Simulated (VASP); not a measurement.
Crystal: BiB.

```xyz
4
Lattice="3.9951 0.0000 0.0000 -1.9975 3.4598 0.0000 0.0000 0.0000 6.3754" Properties=species:S:1:pos:R:3 pbc="T T T"
B     0.0000    2.3066   -0.0107
B     1.9975    1.1533    3.1770
Bi    0.0000    2.3066    2.4015
Bi    1.9975    1.1533    5.5892
```

This cell differs from its parent crystal: biaxial xy strain +3.4%.

Base run:

* Program: VASP 6.6.1
* Functional: r2SCAN
* Potentials or basis: VASP PAW PBE potentials, release 64 (B, Bi_d)
* Cutoff: 520 eV
* k mesh: 12 × 12 × 4
* Occupations: fermi-dirac, width 0.02 eV
* Spin: no spin polarisation

Its results: band gap on the k mesh zero (bands 18 and 19 overlap by 0.14 eV); pressure -4.4 GPa; largest force 0.036 eV/Å.

Task: The run is repeated on the same cell with these changes: functional from r2SCAN to PBE. What comes out?

Result: Band gap on the k mesh zero (bands 18 and 19 overlap by 0.17 eV); pressure -3.1 GPa; largest force 0.014 eV/Å.

Caveats: the cell stands under tension; the structure was generated, so it needn't be the stable form of BiB; spin-orbit coupling is left out, which moves the levels of the heavy elements; the PAW data sets were made with another functional, which shifts forces and pressure a little (at least some runs).

Wall-clock times with 4 atoms in the input: PBE single point, 1.9 min; r2SCAN single point, 5.5 min. They ran on one MPI rank of Intel Xeon Platinum 8275CL (Skylake/Cascade Lake). Launch command: `mpirun -np 1 vasp_std > vasp.out`. This isn't a like-for-like benchmark. The hosts were shared, so the times are rough.
